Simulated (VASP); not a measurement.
Input of a VASP 6.6.1 run:

File INCAR:

```
PREC     = Accurate       # precision mode
ENCUT    = 420            # plane-wave cutoff, eV
EDIFF    = 1E-8           # SCF threshold, eV
ISMEAR   = -1             # smearing method
SIGMA    = 0.05           # smearing width, eV
LREAL    = F              # projectors in reciprocal space
LASPH    = T              # aspherical terms in the spheres
NELM     = 120            # most SCF steps
ALGO     = Normal         # electronic algorithm
ISIF     = 2              # what is computed and relaxed
LWAVE    = F              # write WAVECAR
LCHARG   = F              # write CHGCAR
GGA      = CA             # functional
LEFG     = T            
NBANDS   = 14             # bands
GGA_COMPAT= F
```

Contents of KPOINTS:

```
regular mesh
0
Gamma
  13 13 13
```

The input POSCAR:

```
TiB
1.0
    0.0000000000      2.0799900000      2.1010000000
    2.0799900000      0.0000000000      2.1010000000
    2.0799900000      2.0799900000      0.0000000000
Ti B
1 1
Direct
    0.7500000000      0.7500000000      0.7500000000
    0.0000000000      0.0000000000      0.0000000000
```

Potentials or basis: VASP PAW LDA potentials, release 64 (Ti_sv, B).

The run is started by

```bash
$ cat potpaw_LDA.64/Ti_sv/POTCAR potpaw_LDA.64/B/POTCAR > POTCAR
$ mpirun -np 1 vasp_std > vasp.out
```

(1) Estimate the band gap on the k mesh.

(2) Predict the pressure.

Answers

(1) zero (an odd number of electrons rules out a gap without spin polarisation).

(2) 113.2 GPa.

Caveat: the cell differs from its parent crystal (equal xx and yy strain of -1 %); the cell stands under pressure; without QUAD_EFG the Cq values of the log hold for a quadrupole moment of 1 mb, not for the nuclei; an odd number of electrons without spin polarisation forces a metal; a magnetic or distorted state may lie lower.

Cost: the VASP run behind this (2 atoms in its input) took 47 s of wall time on one MPI rank of Intel Xeon 8481C. The host was shared with other jobs.
